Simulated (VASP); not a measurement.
Here is a VASP 6.6.1 calculation.

File INCAR:

```
SYSTEM = Ni2O
PREC = Accurate
ENCUT = 520
EDIFF = 1E-6
ISMEAR = 0
SIGMA = 0.1
LREAL = .False.
LASPH = .True.
NELM = 60
ALGO = Normal
ISIF = 2
LWAVE = .False.
LCHARG = .False.
GGA = PE
NBANDS = 35
```

KPOINTS

```
regular mesh
0
Gamma
  8 8 8
  0 0 0
```

Contents of POSCAR:

```
Ni2O
1.0
    0.0000000000      4.0985795450      4.0985795450
    4.0985795450      0.0000000000      4.0985795450
    4.0985795450      4.0985795450      0.0000000000
Ni O
4 2
Direct
    0.1250000000      0.1250000000      0.1250000000
    0.6250000000      0.1250000000      0.1250000000
    0.1250000000      0.1250000000      0.6250000000
    0.1250000000      0.6250000000      0.1250000000
    0.0000000000      0.0000000000      0.0000000000
    0.2500000000      0.2500000000      0.2500000000
```

Potentials or basis: VASP PAW PBE potentials, release 64 (Ni, O).

Launch:

```console
$ cat potpaw_PBE.64/Ni/POTCAR potpaw_PBE.64/O/POTCAR > POTCAR
$ mpirun -np 1 vasp_std > vasp.out
```

What does it give for the pressure?

0.4 GPa.

Estimate the band gap on the k mesh.

zero (bands 26 and 27 overlap by 0.96 eV).

Caveat: the run has no spin polarisation. With open d or f shells a metallic result of PBE can be an artefact of self-interaction; +U or a hybrid may open a gap.

The PBE single point behind this (6 atoms in its input) took 2.1 min (wall time) on one MPI rank of AMD EPYC 9R45 (Zen 5). The host was shared with other jobs, which can slow a run.
